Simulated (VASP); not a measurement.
Set up this calculation in VASP 6.6.1, as the native input.

* Task: single point
* Functional: PBE
* Potentials or basis: VASP PAW PBE potentials, release 64 (Ni)
* Cutoff: 520 eV
* k mesh: 8 × 10 × 13
* Occupations: fermi-dirac, width 0.05 eV
* Spin: collinear spin
* Starting moments: [0.06, 0.06] μB
* Dipole correction: no
* Further INCAR settings: ALGO = Normal; EDIFF = 1e-07; NBANDS = 21; ISYM = 0

The structure of Ni lies in POSCAR:

```
Ni
1.0
   -1.7698700000     -1.7698700000     -3.5397400000
    1.7698700000     -1.7698700000      0.0000000000
   -1.7698700000     -1.7698700000      0.0000000000
Ni
2
Direct
    0.0000000000      0.0000000000      0.0000000000
    0.5000000000      0.5000000000      0.0000000000
```

One way to write it, as run:

INCAR

```
SYSTEM = Ni
PREC = Accurate ; ENCUT = 520
EDIFF = 1E-7 ; ISMEAR = -1
SIGMA = 0.05 ; LREAL = .False.
LASPH = .True. ; NELM = 150
ALGO = Normal ; ISIF = 2
LWAVE = .False. ; LCHARG = .True.
ISPIN = 2 ; MAGMOM = 0.06 0.06
LORBIT = 11 ; LMAXMIX = 4
GGA = PE ; LELF = .True.
LVHAR = .True. ; NBANDS = 21
ISYM = 0
```

KPOINTS

```
Automatic mesh
0
Gamma
  8 10 13
  0 0 0
```

Potentials or basis: VASP PAW PBE potentials, release 64 (Ni).

The run is started by

```bash
$ cat potpaw_PBE.64/Ni/POTCAR > POTCAR
$ mpirun -np 1 vasp_std > vasp.out
```

It gave:

* Pressure: -3.3 GPa
* Net moment: 1.31 μB per cell
* Site moments: Ni +0.67 μB
* Valence electrons inside the program's atomic spheres: Ni 9.28

Caveat: the cell stands under tension.

Run time: 5.5 min on 1 thread of Intel(R) Xeon(R) Platinum 8488C (Sapphire Rapids), with other jobs on the host, peak memory 0.41 GiB.
